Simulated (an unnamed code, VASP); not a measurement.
Fe2Si in VASP and in the unnamed code

```
Si Fe
1.0
    -2.82559    2.82559    2.34996
     2.82559   -2.82559    2.34996
     2.82559    2.82559   -2.34996
Si Fe
2 4
Direct
  0.25000 0.25000 0.00000
  0.75000 0.75000 0.00000
  0.66610 0.16610 0.83220
  0.16610 0.33390 0.50000
  0.33390 0.83390 0.16780
  0.83390 0.66610 0.50000
```

Alike in both runs: task single point; functional PBE; k mesh 5 × 5 × 5; occupations fermi-dirac, width 0.0204 eV; no spin polarisation.

```csv
,VASP,unnamed code
version,VASP 6.6.1,unnamed code
potentials or method,"VASP PAW PBE potentials, release 64 (Si, Fe_sv), cutoff 690 eV",PAW plane waves
valence electrons in the cell,72,72
```

The unnamed code gave:

* gap on the k mesh at the Fermi level (eV): none
* pressure (GPa): -20.4
* traceless stress, the component that is largest in VASP (GPa): 8.75
* rms of the force components (eV/Å): 0.212

Q: Estimate VASP's values.

A: gap on the k mesh at the Fermi level (eV): none; pressure (GPa): -21.3; traceless stress, the component that is largest in VASP (GPa): 8.75; rms of the force components (eV/Å): 0.210.

Atom by atom the forces differ by 0.002 eV/Å (rms over components). A gap of «none» marks a metal or a gap that the smearing closes. The functional is the same, so the differences come from potentials, cutoffs and numerics.

Cost of the runs:

- unnamed code: 4.3 s of wall time on 1 thread of an Intel Xeon Platinum 8375C (Ice Lake), started by `dft run input.yaml --threads 1 --pin off --max-ram 2560MiB --backend cpu --events-out ev --progress --plain --runs-dir out`.

Each run was timed once on a shared host, so it is rough. A time includes anything else that the run computed. The unnamed code was a development build.
